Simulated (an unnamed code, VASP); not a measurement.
# Two plane-wave programs on Tl2Zn

```xyz
3
Lattice="5.5062 0.0000 0.0000 -2.7531 4.7685 0.0000 0.0000 0.0000 3.2223" Properties=species:S:1:pos:R:3 pbc="T T T"
Zn    0.0000    0.0000    0.0000
Tl    0.0000    3.1790    1.6112
Tl    2.7531    1.5895    1.6112
```

Change from the starting cell: species swapped into the HoGa2 type (P6/mmm, No. 191).

Alike in both runs: functional PBE; k mesh 5 × 5 × 5; occupations gaussian, width 0.2 eV; no spin polarisation.

The unnamed code relaxed the structure, and its values are those at the end. VASP's run is a single point on that final structure, the one shown.

|  | VASP | unnamed code |
| --- | --- | --- |
| version | VASP 6.6.1 | unnamed code |
| potentials or method | VASP PAW PBE potentials, release 64 (Zn, Tl_d) | scalar-relativistic, plane waves, PAW |
| plane-wave cutoff (eV) | 500 | 420 |
| valence electrons in the cell | 38 | 38 |

```tsv
	VASP	unnamed code	unnamed code less VASP
gap on the k mesh at the Fermi level (eV)	none	none	-
pressure (GPa)	0.1	0.1	+0.02
```

A gap of «none» marks a metal or a gap that the smearing closes. The functional is the same, so the differences come from potentials, cutoffs and numerics.

The k mesh is coarse, so the values compare programs but aren't converged. Spin-orbit coupling is off throughout.

Time and hardware:

|  | unnamed code | VASP |
| --- | --- | --- |
| wall time | 12 s | not given |
| run on | 1 thread | 1 core |
| processor | Intel Xeon 6975P-C (Granite Rapids) | Intel Xeon Platinum 8375C (Ice Lake) |
| launch command | `dft run input.yaml --threads 1 --pin off --max-ram 2560MiB --backend cpu --events-out ev --progress --plain --runs-dir out` | `mpirun -np 1 vasp_std > vasp.out` |

Each time is that of a single run on a shared host, so it is rough. The unnamed code's time covers its whole relaxation, of 12 steps. The unnamed code was a development build. These times show the scale of the cost.
